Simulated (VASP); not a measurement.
# CoSi (Pm-3m) in VASP: single point with PBE

Aim: the single point of CoSi with PBE.

Everything below comes from runs of VASP 6.6.1. Logs are shortened: lines on timing, memory, paths and dates and some standing lists are left out, and cuts for length are marked.

## (1) The cell of the first run

Symmetry: Pm-3m, No. 221, cubic system. The conventional cell has a = 2.781 Å, b = 2.781 Å, c = 2.781 Å, α = 90.00°, β = 90.00°, γ = 90.00°. Co (site symmetry m-3m) has 8 Si at 2.41 Å and 6 Co at 2.78 Å within 3.2 Å. Within 3.2 Å of Si (site symmetry m-3m) lie 8 Co at 2.41 Å and 6 Si at 2.78 Å.

## (2) Single point, PBE, non-collinear spin, typed start

INCAR reads:

```
SYSTEM = CoSi
PREC = Accurate ; ENCUT = 520
EDIFF = 1E-6 ; ISMEAR = -1
SIGMA = 0.03 ; LREAL = .False.
LASPH = .True. ; NELM = 150
ALGO = Normal ; ISIF = 2
LWAVE = .False. ; LCHARG = .True.
LNONCOLLINEAR = .True. ; MAGMOM = 0 0 0.6 0 0 -0.6 0 0 0 0 0 0
LORBIT = 11 ; LMAXMIX = 4
GGA = PE ; LVHAR = .True.
NBANDS = 40 ; KPAR = 4
```

KPOINTS reads:

```
Automatic mesh
0
Gamma
  13 13 7
  0 0 0
```

POSCAR reads:

```
CoSi
1.0
    2.7813340000      0.0000000000      0.0000000000
    0.0000000000      2.7813340000      0.0000000000
    0.0000000000      0.0000000000      5.5626680000
Co Si
2 2
Direct
    0.0000000000      0.0000000000      0.0000000000
    0.0000000000      0.0000000000      0.5000000000
    0.5000000000      0.5000000000      0.2500000000
    0.5000000000      0.5000000000      0.7500000000
```

Potentials or basis: VASP PAW PBE potentials, release 64 (Co, Si).

Launch:

```bash
$ cat potpaw_PBE.64/Co/POTCAR potpaw_PBE.64/Si/POTCAR > POTCAR
$ mpirun -np 4 vasp_ncl > vasp.out
```

OUTCAR:

```text
SYSTEM = CoSi
   PREC = Accurate
   ENCUT = 520
   EDIFF = 1E-6
   ISMEAR = -1
   LREAL = .False.
   LASPH = .True.
   NELM = 150
   ISIF = 2
   LNONCOLLINEAR = .True.
   LORBIT = 11
   GGA = PE

 ion  position               nearest neighbor table
   1  0.000  0.000  0.000-   3 2.41   4 2.41   3 2.41   4 2.41   3 2.41   4 2.41   3 2.41   4 2.41
                             2 2.78   2 2.78
   2  0.000  0.000  0.500-   3 2.41   4 2.41   3 2.41   4 2.41   3 2.41   4 2.41   3 2.41   4 2.41
                             1 2.78   1 2.78
   3  0.500  0.500  0.250-   1 2.41   2 2.41   1 2.41   2 2.41   1 2.41   2 2.41   1 2.41   2 2.41
                             4 2.78   4 2.78
   4  0.500  0.500  0.750-   1 2.41   2 2.41   1 2.41   2 2.41   1 2.41   2 2.41   1 2.41   2 2.41
                             3 2.78   3 2.78

  LATTYP: Found a simple tetragonal cell.
 ALAT       =     2.7813340000
 C/A-ratio  =     2.0000000000

  Lattice vectors:

 A1 = (   2.7813340000,   0.0000000000,   0.0000000000)
 A2 = (   0.0000000000,   2.7813340000,   0.0000000000)
 A3 = (   0.0000000000,   0.0000000000,   5.5626680000)

Analysis of symmetry for initial positions (statically):
=====================================================================
 Subroutine PRICEL returns following result:

  LATTYP: Found a simple cubic cell.
 ALAT       =     2.7813340000

  Lattice vectors:

 A1 = (   2.7813340000,   0.0000000000,   0.0000000000)
 A2 = (   0.0000000000,   2.7813340000,   0.0000000000)
 A3 = (   0.0000000000,   0.0000000000,   2.7813340000)

   2 primitive cells build up your supercell.

 Routine SETGRP: Setting up the symmetry group for a
 simple tetragonal supercell.

 Subroutine GETGRP returns: Found 16 space group operations
 (whereof 16 operations were pure point group operations)
 out of a pool of 16 trial point group operations.

The static configuration has the point symmetry D_4h.

Analysis of symmetry for dynamics (positions and initial velocities):
=====================================================================
 Subroutine PRICEL returns following result:

  LATTYP: Found a simple cubic cell.
 ALAT       =     2.7813340000

  Lattice vectors:

 A1 = (   2.7813340000,   0.0000000000,   0.0000000000)
 A2 = (   0.0000000000,   2.7813340000,   0.0000000000)
 A3 = (   0.0000000000,   0.0000000000,   2.7813340000)

   2 primitive cells build up your supercell.

 Routine SETGRP: Setting up the symmetry group for a
 simple tetragonal supercell.

 Subroutine GETGRP returns: Found 16 space group operations
 (whereof 16 operations were pure point group operations)
 out of a pool of 16 trial point group operations.

The dynamic configuration has the point symmetry D_4h.

Analysis of structural, dynamic, and magnetic symmetry:
=====================================================================
 Subroutine PRICEL returns:
 Original cell was already a primitive cell.

 Routine SETGRP: Setting up the symmetry group for a
 simple tetragonal supercell.

 Subroutine GETGRP returns: Found 16 space group operations
 (whereof  8 operations were pure point group operations)
 out of a pool of 16 trial point group operations.

The overall configuration has the point symmetry C_4h.
 The point group associated with its full space group is D_4h.

 Subroutine INISYM returns: Found 16 space group operations
 (whereof  8 operations are pure point group operations),
 and found     1 'primitive' translations

----------------------------------------------------------------------------------------

                                     Primitive cell

  volume of cell :      43.0318

  direct lattice vectors                    reciprocal lattice vectors
     2.781334000  0.000000000  0.000000000     0.359539703  0.000000000  0.000000000
     0.000000000  2.781334000  0.000000000     0.000000000  0.359539703  0.000000000
     0.000000000  0.000000000  5.562668000     0.000000000  0.000000000  0.179769851

  length of vectors
     2.781334000  2.781334000  5.562668000     0.359539703  0.359539703  0.179769851

  position of ions in fractional coordinates (direct lattice)
     0.000000000  0.000000000  0.000000000
     0.000000000  0.000000000  0.500000000
     0.500000000  0.500000000  0.250000000
     0.500000000  0.500000000  0.750000000

  ion indices of the primitive-cell ions
   primitive index   ion index
                 1           1
                 2           2
                 3           3
                 4           4

----------------------------------------------------------------------------------------

 KPOINTS: Automatic mesh

Automatic generation of k-mesh.
 Grid dimensions read from file:
 generate k-points for:   13   13    7

 Generating k-lattice:

  Cartesian coordinates                     Fractional coordinates (reciprocal lattice)
     0.027656900  0.000000000  0.000000000     0.076923077  0.000000000  0.000000000
     0.000000000  0.027656900  0.000000000     0.000000000  0.076923077  0.000000000
     0.000000000  0.000000000  0.025681407     0.000000000  0.000000000  0.142857143

  Length of vectors
     0.027656900  0.027656900  0.025681407

  Shift w.r.t. Gamma in fractional coordinates (k-lattice)
     0.000000000  0.000000000  0.000000000

 Subroutine IBZKPT returns following result:
 ===========================================

 Found    112 irreducible k-points:

 Following reciprocal coordinates:
            Coordinates               Weight
  0.000000  0.000000  0.000000      1.000000
  0.076923  0.000000  0.000000      4.000000
  0.153846  0.000000  0.000000      4.000000
  0.230769  0.000000  0.000000      4.000000
  0.307692  0.000000  0.000000      4.000000
  0.384615  0.000000  0.000000      4.000000
[... 16 lines left out ...]
  0.307692  0.307692  0.000000      4.000000
  0.384615  0.307692  0.000000      8.000000
 [... further k-points ...]
   k-points           NKPTS =    112   k-points in BZ     NKDIM =    112   number of bands    NBANDS=     40
   number of dos      NEDOS =    301   number of ions     NIONS =      4
   total plane-waves  NPLWV =  24192
   dimension x,y,z NGX =    24 NGY =   24 NGZ =   42
   dimension x,y,z NGXF=    48 NGYF=   48 NGZF=   84
   ions per type =               2   2
   NGX,Y,Z   is equivalent  to a cutoff of  14.35, 14.35, 12.55 a.u.
   NGXF,Y,Z  is equivalent  to a cutoff of  28.69, 28.69, 25.10 a.u.
 SYSTEM =  CoSi
   PREC   = accura    normal or accurate (medium, high low for compatibility)
   ISTART =      0    job   : 0-new  1-cont  2-samecut
   ICHARG =      2    charge: 1-file 2-atom 10-const
   ISPIN  =      1    spin polarized calculation?
   LNONCOLLINEAR =      T non collinear calculations
   LSORBIT =      F    spin-orbit coupling
   LASPH  =      T    aspherical Exc in radial PAW
   ENCUT  =  520.0 eV  38.22 Ry    6.18 a.u.   5.17  5.17 10.34*2*pi/ulx,y,z
   NELM   =    150;   NELMIN=  2; NELMDL= -5     # of ELM steps
   EDIFF  = 0.1E-05   stopping-criterion for ELM
   LREAL  =      F    real-space projection
   EDIFFG = 0.1E-04   stopping-criterion for IOM
   NSW    =      0    number of steps for IOM
   IBRION =     -1    ionic relax: 0-MD 1-quasi-New 2-CG
   NFREE  =      0    steps in history (QN), initial steepest desc. (CG)
   ISIF   =      2    stress and relaxation
   ISYM   =      2    0-nonsym 1-usesym 2-fastsym
   POTIM  = 0.5000    time-step for ionic-motion
   TEBEG  =    0.0;   TEEND  =   0.0 temperature during run
   PSTRESS=    0.0 pullay stress
   NELECT =      26.0000    total number of electrons
   NUPDOWN=      -1.0000    fix difference up-down
   EMIN   =  10.00;   EMAX   =-10.00  energy-range for DOS
   EFERMI =   0.00;   METHOD = LEGACY
   ISMEAR =    -1;   SIGMA  =   0.03  broadening in eV -4-tet -1-fermi 0-gaus
   EFERMI_NEDOS =   21; number of points for ismear=-14 and -15
   IALGO  =     38    algorithm
   IMIX   =      4    mixing-type and parameters
     AMIX     =   0.40;   BMIX     =  1.00
     AMIX_MAG =   1.60;   BMIX_MAG =  1.00
  volume/ion in A,a.u.               =      10.76        72.60
  Fermi-wavevector in a.u.,A,eV,Ry     =   1.384000  2.615381 26.061367  1.915456
  Thomas-Fermi vector in A             =   2.508545
   LORBIT       =     11    0 simple, 1 ext, 2 COOP (PROOUT), +10 PAW based schemes
   GGA     = PE    functional components
   LHFCALC =     F    Hartree Fock is set to
   AEXX    =    0.0000 exact exchange contribution
   IVDW    =     0    specifies the selected vdW correction
   LEPSILON=     F    determine dielectric tensor
   LRPA    =     F    only Hartree local field effects (RPA)
  energy-cutoff  :      520.00
  volume of cell :       43.03
 maximum number of plane-waves:      2362
 NGX is ok and might be reduce to    24

 number of electron      25.9999995 magnetization      -0.0000000     -0.0000000     -0.0000000

 number of electron      25.9999995 magnetization       0.0000000      0.0000000      0.0000000

 number of electron      25.9999995 magnetization      -0.0000000     -0.0000000      0.0000000

 number of electron      25.9999995 magnetization       0.0000000     -0.0000000      0.0000000

 Free energy of the ion-electron system (eV)
  ---------------------------------------------------
  ext. energy  EPLUGINS =         0.00000000
  ---------------------------------------------------
  free energy    TOTEN  =       -26.53029538 eV

  energy without entropy =      -26.51756352  energy(sigma->0) =      -26.52392945

 E-fermi :  12.7339     XC(G=0): -12.9416

 val. band max:       12.7309227555   @ k =   0.2308   0.0769   0.2857
 cond. band min:      12.7393604620   @ k =   0.3077   0.0769   0.1429
 fundamental gap:      0.0084377064
 Fermi energy:        12.7338847554

 k-point     1 :       0.0000    0.0000    0.0000
  band No.  band energies     occupation
      1      -1.4154      1.00000
      2      -1.4154      1.00000
      3       2.4520      1.00000
      4       2.4520      1.00000
      5       4.0365      1.00000
      6       4.0365      1.00000
[... 30 lines left out ...]
     37      20.4082      0.00000
     38      20.4082      0.00000

 k-point     2 :       0.0769    0.0000    0.0000
  band No.  band energies     occupation
      1      -1.3015      1.00000
      2      -1.3015      1.00000
      3       2.5286      1.00000
      4       2.5286      1.00000
      5       4.1509      1.00000
      6       4.1509      1.00000
[... 30 lines left out ...]
     37      20.9189      0.00000
     38      20.9189      0.00000
[... 859 lines left out ...]
     37      18.5452      0.00000
     38      18.5452      0.00000

 k-point    24 :       0.3846    0.3077    0.0000
  band No.  band energies     occupation
      1       2.7319      1.00000
      2       2.7319      1.00000
      3       5.3228      1.00000
      4       5.3228      1.00000
      5       6.7716      1.00000
      6       6.7716      1.00000
[... 30 lines left out ...]
     37      17.5400      0.00000
     38      17.5400      0.00000

 [... further k-points ...]

 [bands above 38 left out]

------------------------ aborting loop because EDIFF is reached ----------------------------------------

  FORCE on cell =-STRESS in cart. coord.  units (eV):
  Direction    XX          YY          ZZ          XY          YZ          ZX
  --------------------------------------------------------------------------------------
  -------------------------------------------------------------------------------------
  Total       -0.2720254     -0.2720254     -0.0578988      0.0000000      0.0000000     -0.0000000
  in kB      -10.1281607    -10.1281607     -2.1557125      0.0000000      0.0000000     -0.0000000
  external PRESSURE =      -7.4706779 kB  Pullay stress =       0.0000000 kB

 VOLUME and BASIS-vectors are now :
 -----------------------------------------------------------------------------
  energy-cutoff  :      520.00
  volume of cell :       43.03
      direct lattice vectors                 reciprocal lattice vectors
     2.781334000  0.000000000  0.000000000     0.359539703  0.000000000  0.000000000
     0.000000000  2.781334000  0.000000000     0.000000000  0.359539703  0.000000000
     0.000000000  0.000000000  5.562668000     0.000000000  0.000000000  0.179769851

 POSITION                                       TOTAL-FORCE (eV/Angst)
 -----------------------------------------------------------------------------------
      0.00000      0.00000      0.00000         0.000000      0.000000      0.000000
      0.00000      0.00000      2.78133         0.000000      0.000000      0.000000
      1.39067      1.39067      1.39067         0.000000     -0.000000      0.000000
      1.39067      1.39067      4.17200         0.000000      0.000000      0.000000
 -----------------------------------------------------------------------------------
    total drift:                                0.000000      0.000000      0.000000

  FREE ENERGIE OF THE ION-ELECTRON SYSTEM (eV)
  ---------------------------------------------------
  free  energy   TOTEN  =       -26.5302953820 eV

  energy  without entropy=      -26.5175635205  energy(sigma->0) =      -26.52392945

 total charge

# of ion       s       p       d       tot
------------------------------------------
    1        0.439   0.582   7.595   8.617
    2        0.439   0.582   7.595   8.617
    3        0.707   0.862   0.000   1.569
    4        0.707   0.862   0.000   1.569
--------------------------------------------------
tot          2.292   2.888  15.191  20.371

 magnetization (x)

# of ion       s       p       d       tot
------------------------------------------
    1        0.000   0.000  -0.000  -0.000
    2        0.000  -0.000   0.000   0.000
    3        0.000   0.000   0.000   0.000
    4        0.000   0.000   0.000   0.000
--------------------------------------------------
tot          0.000   0.000   0.000   0.000

 magnetization (y)

# of ion       s       p       d       tot
------------------------------------------
    1        0.000   0.000   0.000   0.000
    2       -0.000   0.000   0.000   0.000
    3        0.000   0.000   0.000   0.000
    4       -0.000  -0.000   0.000  -0.000
--------------------------------------------------
tot         -0.000   0.000   0.000   0.000

 magnetization (z)

# of ion       s       p       d       tot
------------------------------------------
    1        0.002   0.001   0.191   0.194
    2       -0.002  -0.001  -0.191  -0.194
    3        0.000  -0.000   0.000   0.000
    4        0.000   0.000   0.000   0.000
--------------------------------------------------
tot         -0.000   0.000   0.000   0.000
```

Wall time 5.6 min (4 MPI ranks of Oxide Virtual Turin-like, shared host); peak memory 0.43 GiB.

What came out:

```
Free energy                                           : -26.5303 eV
Pressure                                              : -0.7 GPa
Band gap on the k mesh                                : zero (bands 26 and 27 overlap by 1.27 eV)
Net moment                                            : 0.00 μB per cell
Valence electrons inside the program's atomic spheres : Co 8.62; Si 1.57
```

Stress tensor (GPa, compression positive):
```
-1.01  0.00  0.00
 0.00 -1.01  0.00
 0.00  0.00 -0.22
```

Moments on the atoms (μB; x, y, z):
```
Co   0.00  0.00  0.19
Co   0.00  0.00 -0.19
Si   0.00  0.00  0.00
Si   0.00  0.00  0.00
```
